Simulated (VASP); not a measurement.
# Cs3TlN2 (Cmmm) in VASP: single point with PBE

Aim: the single point of Cs3TlN2 with PBE.

All numbers are computed with VASP 6.6.1; they aren't measurements. Logs are shortened: lines on timing, memory, paths and dates and some standing lists are left out, and cuts for length are marked.

## (1) The cell of the first run

It takes space group Cmmm (No. 65, orthorhombic). The conventional cell has a = 7.414 Å, b = 13.307 Å, c = 4.099 Å, α = 90.00°, β = 90.00°, γ = 90.00°. Within 3.9 Å of Cs (site symmetry m2m) lie 4 N at 2.77 Å and 1 Tl at 3.44 Å and 4 Cs at 3.71 to 3.82 Å. Within 5.0 Å of Cs (site symmetry mmm) lie 4 N at 3.81 Å and 6 Cs at 3.82 to 4.10 Å and 4 Tl at 4.24 Å. Within 4.5 Å of Tl (site symmetry mmm) lie 6 Cs at 3.44 to 4.24 Å and 2 Tl at 4.10 Å and 8 N at 4.32 Å. N (site symmetry 2/m) has 6 Cs at 2.77 to 3.81 Å and 2 N at 3.71 Å within 3.9 Å.

The cell was generated, and may not be a known phase.

## (2) Single point, PBE

File INCAR:

```
PREC = Accurate ; ENCUT = 600
EDIFF = 1E-6 ; ISMEAR = 0
SIGMA = 0.15 ; LREAL = False
LASPH = True ; NELM = 120
ALGO = Normal ; ISIF = 2
LWAVE = False ; LCHARG = False
GGA = PE ; NBANDS = 34
GGA_COMPAT = False
```

File KPOINTS:

```
regular mesh
0
Gamma
  2 2 2
```

File POSCAR:

```
Cs3TlN2
1.0
    3.7070194055     -6.6535768359      0.0000000000
    3.7070194055      6.6535768359      0.0000000000
    0.0000000000      0.0000000000      4.0987784991
Cs Tl N
3 1 2
Direct
    0.2418212465      0.7581787535      0.0000000000
    0.7581787535      0.2418212465      0.0000000000
    0.0000000000      0.0000000000      0.5000000000
    0.5000000000      0.5000000000      0.0000000000
    0.0000000000      0.5000000000      0.5000000000
    0.5000000000      0.0000000000      0.5000000000
```

Potentials or basis: VASP PAW PBE potentials, release 64 (Cs_sv, Tl_d, N).

Launch:

```sh
$ cat potpaw_PBE.64/Cs_sv/POTCAR potpaw_PBE.64/Tl_d/POTCAR potpaw_PBE.64/N/POTCAR > POTCAR
$ mpirun -np 1 vasp_std > vasp.out
```

OUTCAR:

```text
PREC = Accurate
   ENCUT = 600
   EDIFF = 1E-6
   ISMEAR = 0
   LREAL = False
   LASPH = True
   NELM = 120
   ISIF = 2
   GGA = PE

 ion  position               nearest neighbor table
   1  0.242  0.758  0.000-   4 3.44
   2  0.758  0.242  0.000-   4 3.44
   3  0.000  0.000  0.500-
   4  0.500  0.500  0.000-   1 3.44   2 3.44
   5  0.000  0.500  0.500-
   6  0.500  0.000  0.500-

  LATTYP: Found a base centered orthorhombic cell.
 ALAT       =     7.4140388110
 B/A-ratio  =     1.7948589171
 C/A-ratio  =     0.5528401730

  Lattice vectors:

 A1 = (   3.7070194055,  -6.6535768359,   0.0000000000)
 A2 = (   3.7070194055,   6.6535768359,   0.0000000000)
 A3 = (   0.0000000000,   0.0000000000,   4.0987784991)

Analysis of symmetry for initial positions (statically):
=====================================================================
 Subroutine PRICEL returns:
 Original cell was already a primitive cell.

 Routine SETGRP: Setting up the symmetry group for a
 base centered orthorhombic supercell.

 Subroutine GETGRP returns: Found  8 space group operations
 (whereof  8 operations were pure point group operations)
 out of a pool of  8 trial point group operations.

The static configuration has the point symmetry D_2h.

Analysis of symmetry for dynamics (positions and initial velocities):
=====================================================================
 Subroutine PRICEL returns:
 Original cell was already a primitive cell.

 Routine SETGRP: Setting up the symmetry group for a
 base centered orthorhombic supercell.

 Subroutine GETGRP returns: Found  8 space group operations
 (whereof  8 operations were pure point group operations)
 out of a pool of  8 trial point group operations.

The dynamic configuration has the point symmetry D_2h.

 Subroutine INISYM returns: Found  8 space group operations
 (whereof  8 operations are pure point group operations),
 and found     1 'primitive' translations

----------------------------------------------------------------------------------------

                                     Primitive cell

  volume of cell :     202.1922

  direct lattice vectors                    reciprocal lattice vectors
     3.707019406 -6.653576836  0.000000000     0.134879251 -0.075147550  0.000000000
     3.707019406  6.653576836  0.000000000     0.134879251  0.075147550  0.000000000
     0.000000000  0.000000000  4.098778499     0.000000000  0.000000000  0.243975126

  length of vectors
     7.616565997  7.616565997  4.098778499     0.154400669  0.154400669  0.243975126

  position of ions in fractional coordinates (direct lattice)
     0.241821247  0.758178753  0.000000000
     0.758178753  0.241821247  0.000000000
     0.000000000  0.000000000  0.500000000
     0.500000000  0.500000000  0.000000000
     0.000000000  0.500000000  0.500000000
     0.500000000  0.000000000  0.500000000

  ion indices of the primitive-cell ions
   primitive index   ion index
                 1           1
                 2           2
                 3           3
                 4           4
                 5           5
                 6           6

----------------------------------------------------------------------------------------

 KPOINTS: regular mesh

Automatic generation of k-mesh.
 Grid dimensions read from file:
 generate k-points for:    2    2    2

 Generating k-lattice:

  Cartesian coordinates                     Fractional coordinates (reciprocal lattice)
     0.067439625 -0.037573775  0.000000000     0.500000000  0.000000000  0.000000000
     0.067439625  0.037573775  0.000000000     0.000000000  0.500000000  0.000000000
     0.000000000  0.000000000  0.121987563     0.000000000  0.000000000  0.500000000

  Length of vectors
     0.077200335  0.077200335  0.121987563

  Shift w.r.t. Gamma in fractional coordinates (k-lattice)
     0.000000000  0.000000000  0.000000000

 Subroutine IBZKPT returns following result:
 ===========================================

 Found      6 irreducible k-points:

 Following reciprocal coordinates:
            Coordinates               Weight
  0.000000  0.000000  0.000000      1.000000
  0.500000  0.000000  0.000000      2.000000
  0.500000  0.500000  0.000000      1.000000
  0.000000  0.000000  0.500000      1.000000
  0.500000  0.000000  0.500000      2.000000
  0.500000  0.500000  0.500000      1.000000
   k-points           NKPTS =      6   k-points in BZ     NKDIM =      6   number of bands    NBANDS=     34
   number of dos      NEDOS =    301   number of ions     NIONS =      6
   total plane-waves  NPLWV = 147456
   dimension x,y,z NGX =    64 NGY =   64 NGZ =   36
   dimension x,y,z NGXF=   128 NGYF=  128 NGZF=   72
   ions per type =               3   1   2
   NGX,Y,Z   is equivalent  to a cutoff of  13.97, 13.97, 14.60 a.u.
   NGXF,Y,Z  is equivalent  to a cutoff of  27.94, 27.94, 29.20 a.u.
 SYSTEM =  unknown system
   PREC   = accura    normal or accurate (medium, high low for compatibility)
   ISTART =      0    job   : 0-new  1-cont  2-samecut
   ICHARG =      2    charge: 1-file 2-atom 10-const
   ISPIN  =      1    spin polarized calculation?
   LNONCOLLINEAR =      F non collinear calculations
   LSORBIT =      F    spin-orbit coupling
   LASPH  =      T    aspherical Exc in radial PAW
   ENCUT  =  600.0 eV  44.10 Ry    6.64 a.u.  15.21 15.21  8.19*2*pi/ulx,y,z
   NELM   =    120;   NELMIN=  2; NELMDL= -5     # of ELM steps
   EDIFF  = 0.1E-05   stopping-criterion for ELM
   LREAL  =      F    real-space projection
   EDIFFG = 0.1E-04   stopping-criterion for IOM
   NSW    =      0    number of steps for IOM
   IBRION =     -1    ionic relax: 0-MD 1-quasi-New 2-CG
   NFREE  =      0    steps in history (QN), initial steepest desc. (CG)
   ISIF   =      2    stress and relaxation
   ISYM   =      2    0-nonsym 1-usesym 2-fastsym
   POTIM  = 0.5000    time-step for ionic-motion
   TEBEG  =    0.0;   TEEND  =   0.0 temperature during run
   PSTRESS=    0.0 pullay stress
   NELECT =      50.0000    total number of electrons
   NUPDOWN=      -1.0000    fix difference up-down
   EMIN   =  10.00;   EMAX   =-10.00  energy-range for DOS
   EFERMI =   0.00;   METHOD = LEGACY
   ISMEAR =     0;   SIGMA  =   0.15  broadening in eV -4-tet -1-fermi 0-gaus
   EFERMI_NEDOS =   21; number of points for ismear=-14 and -15
   IALGO  =     38    algorithm
   IMIX   =      4    mixing-type and parameters
     AMIX     =   0.40;   BMIX     =  1.00
     AMIX_MAG =   1.60;   BMIX_MAG =  1.00
  volume/ion in A,a.u.               =      33.70       227.41
  Fermi-wavevector in a.u.,A,eV,Ry     =   1.027567  1.941819 14.366300  1.055893
  Thomas-Fermi vector in A             =   2.161518
   LORBIT       =      0    0 simple, 1 ext, 2 COOP (PROOUT), +10 PAW based schemes
   GGA     = PE    functional components
   LHFCALC =     F    Hartree Fock is set to
   AEXX    =    0.0000 exact exchange contribution
   IVDW    =     0    specifies the selected vdW correction
   LEPSILON=     F    determine dielectric tensor
   LRPA    =     F    only Hartree local field effects (RPA)
 non-spin polarized calculation
 Gauss-broadening in eV      SIGMA  =   0.15
  energy-cutoff  :      600.00
  volume of cell :      202.19
 maximum number of plane-waves:      6777
 NGX is ok and might be reduce to    64

 number of electron      50.0000001 magnetization

 Free energy of the ion-electron system (eV)
  ---------------------------------------------------
  ext. energy  EPLUGINS =         0.00000000
  ---------------------------------------------------
  free energy    TOTEN  =       -14.56113703 eV

  energy without entropy =      -14.46645769  energy(sigma->0) =      -14.51379736

 E-fermi :   2.2596     XC(G=0):  -8.3766

 val. band max:        2.2493282147   @ k =   0.5000   0.0000   0.5000
 cond. band min:       2.2646188529   @ k =   0.5000   0.0000   0.5000
 fundamental gap:      0.0152906382
 Fermi energy:         2.2595722830

 k-point     1 :       0.0000    0.0000    0.0000
  band No.  band energies     occupation
      1     -20.7411      2.00000
      2     -19.0895      2.00000
      3     -18.8375      2.00000
      4     -10.2307      2.00000
      5      -9.9481      2.00000
      6      -9.8485      2.00000
[... 26 lines left out ...]
     33       6.2664      0.00000
     34       6.8452      0.00000

 k-point     2 :       0.5000    0.0000    0.0000
  band No.  band energies     occupation
      1     -20.7401      2.00000
      2     -18.9740      2.00000
      3     -18.9623      2.00000
      4      -9.9548      2.00000
      5      -9.8864      2.00000
      6      -9.7789      2.00000
[... 26 lines left out ...]
     33       6.8144      0.00000
     34       7.2116      0.00000

 k-point     3 :       0.5000    0.5000    0.0000
  band No.  band energies     occupation
      1     -20.7395      2.00000
      2     -19.0991      2.00000
      3     -18.8299      2.00000
      4     -10.2241      2.00000
      5      -9.9495      2.00000
      6      -9.8645      2.00000
[... 26 lines left out ...]
     33       6.6375      0.00000
     34       7.0512      0.00000

 k-point     4 :       0.0000    0.0000    0.5000
  band No.  band energies     occupation
      1     -20.6553      2.00000
      2     -18.9679      2.00000
      3     -18.7480      2.00000
      4     -10.3246      2.00000
      5      -9.9379      2.00000
      6      -9.8623      2.00000
[... 26 lines left out ...]
     33       6.8300      0.00000
     34       7.4693      0.00000

 k-point     5 :       0.5000    0.0000    0.5000
  band No.  band energies     occupation
      1     -20.6553      2.00000
      2     -18.8610      2.00000
      3     -18.8601      2.00000
      4     -10.0259      2.00000
      5     -10.0161      2.00000
      6      -9.9333      2.00000
[... 26 lines left out ...]
     33       6.2343      0.00000
     34       6.9110      0.00000

 k-point     6 :       0.5000    0.5000    0.5000
  band No.  band energies     occupation
      1     -20.6552      2.00000
      2     -18.9656      2.00000
      3     -18.7502      2.00000
      4     -10.3642      2.00000
      5      -9.9334      2.00000
      6      -9.8601      2.00000
[... 26 lines left out ...]
     33       6.8513      0.00000
     34       6.9650      0.00000

------------------------ aborting loop because EDIFF is reached ----------------------------------------

  FORCE on cell =-STRESS in cart. coord.  units (eV):
  Direction    XX          YY          ZZ          XY          YZ          ZX
  --------------------------------------------------------------------------------------
  -------------------------------------------------------------------------------------
  Total        0.4644016      0.7719826      0.2746192     -0.0000000      0.0000000      0.0000000
  in kB        3.6799324      6.1172133      2.1760905     -0.0000000      0.0000000      0.0000000
  external PRESSURE =       3.9910787 kB  Pullay stress =       0.0000000 kB

 VOLUME and BASIS-vectors are now :
 -----------------------------------------------------------------------------
  energy-cutoff  :      600.00
  volume of cell :      202.19
      direct lattice vectors                 reciprocal lattice vectors
     3.707019406 -6.653576836  0.000000000     0.134879251 -0.075147550  0.000000000
     3.707019406  6.653576836  0.000000000     0.134879251  0.075147550  0.000000000
     0.000000000  0.000000000  4.098778499     0.000000000  0.000000000  0.243975126

 POSITION                                       TOTAL-FORCE (eV/Angst)
 -----------------------------------------------------------------------------------
      3.70702      3.43562      0.00000        -0.000000      0.018993     -0.000000
      3.70702     -3.43562      0.00000        -0.000000     -0.018993      0.000000
      0.00000      0.00000      2.04939         0.000000     -0.000000      0.000000
      3.70702      0.00000      0.00000        -0.000000     -0.000000      0.000000
      1.85351      3.32679      2.04939        -0.000000     -0.000000      0.000000
      1.85351     -3.32679      2.04939        -0.000000     -0.000000      0.000000
 -----------------------------------------------------------------------------------
    total drift:                               -0.000000     -0.000000      0.000000

  FREE ENERGIE OF THE ION-ELECTRON SYSTEM (eV)
  ---------------------------------------------------
  free  energy   TOTEN  =       -14.5611370311 eV

  energy  without entropy=      -14.4664576946  energy(sigma->0) =      -14.51379736
```

It took 3 min on 1 thread of Intel Xeon 8481C, shared host; peak memory 0.41 GiB.

Results:

```
Free energy            : -14.5611 eV
Pressure               : 0.4 GPa
Largest force          : 0.019 eV/Å
Band gap on the k mesh : zero (bands 25 and 26 overlap by 0.87 eV)
```

Forces on the atoms (eV/Å):
```
Cs   0.000  0.019  0.000
Cs   0.000 -0.019  0.000
Cs   0.000  0.000  0.000
Tl   0.000  0.000  0.000
N    0.000  0.000  0.000
N    0.000  0.000  0.000
```

Levels at points of the mesh, in eV from the Fermi level:
```
           k point  band 22  band 23  band 24  band 25  band 26  band 27
(0.00, 0.00, 0.00)    -1.41    -1.14    -0.46     0.34     0.44     1.05
(0.50, 0.00, 0.00)    -0.68    -0.63    -0.54    -0.53    -0.53    -0.36
(0.50, 0.50, 0.00)    -1.41    -1.05    -0.39     0.34     0.44     0.58
(0.00, 0.00, 0.50)    -0.89    -0.86    -0.54    -0.37    -0.07     0.78
(0.50, 0.00, 0.50)    -0.87    -0.02    -0.01    -0.01     0.01     0.27
(0.50, 0.50, 0.50)    -1.21    -0.91    -0.47     0.25     0.30     0.79
```

Caveat: the k points lie up to 0.77 Å⁻¹ apart, too coarse for converged energies and pressures of a metal; spin-orbit coupling is left out, which moves the levels of the heavy elements.
